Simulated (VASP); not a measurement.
Set up this calculation in VASP 6.6.1, as the native input.

```yaml
Task: single point
Functional: PBE
Potentials_or_basis: VASP PAW PBE potentials, release 64 (Ge_d, Sb, Te)
Cutoff: 520 eV
k_mesh: 9 × 9 × 2
Occupations: gaussian, width 0.03 eV
Spin: no spin polarisation
Dipole_correction: no
Further_INCAR_settings: ALGO = Fast; EDIFF = 1e-07; NBANDS = 44
```

The structure of Ge2Sb2Te5 lies in POSCAR:

```
Ge2Sb2Te5
1.0
    4.0650000000      0.0000000000      0.0000000000
   -2.0325000000      3.5203932664      0.0000000000
    0.0000000000      0.0000000000     17.4837000000
Ge Sb Te
2 2 5
Direct
    0.0000000000      0.0000000000      0.3314713560
    0.0000000000      0.0000000000      0.6685286440
    0.3333333333      0.6666666667      0.1121550832
    0.6666666667      0.3333333333      0.8878449168
    0.0000000000      0.0000000000      0.0000000000
    0.3333333333      0.6666666667      0.7913602895
    0.6666666667      0.3333333333      0.2086397105
    0.3333333333      0.6666666667      0.4097504733
    0.6666666667      0.3333333333      0.5902495267
```

These files were run (other wordings do the same):

INCAR

```
PREC = Accurate
ENCUT = 520
EDIFF = 1E-7
ISMEAR = 0
SIGMA = 0.03
LREAL = False
LASPH = True
NELM = 80
ALGO = Fast
ISIF = 2
LWAVE = False
LCHARG = True
GGA = PE
LELF = True
LVHAR = True
NBANDS = 44
```

KPOINTS

```
regular mesh
0
Gamma
  9 9 2
```

Potentials or basis: VASP PAW PBE potentials, release 64 (Ge_d, Sb, Te).

Command:

```bash
$ cat potpaw_PBE.64/Ge_d/POTCAR potpaw_PBE.64/Sb/POTCAR potpaw_PBE.64/Te/POTCAR > POTCAR
$ mpirun -np 1 vasp_std > vasp.out
```

Results of the run:

| Property | Result |
| --- | --- |
| Pressure | 8.0 GPa |
| Largest force | 0.970 eV/Å |
| Band gap on the k mesh | zero (bands 34 and 35 overlap by 0.05 eV) |

Caveat: the cell stands under pressure; spin-orbit coupling is left out, which moves the levels of the heavy elements; this functional lacks dispersion, which binds layers or chains, so the pressure and a relaxed spacing across them are unreliable.

Run time: 8.5 min on 1 thread of Oxide Virtual Turin-like Processor, on a shared host, peak memory 0.45 GiB.
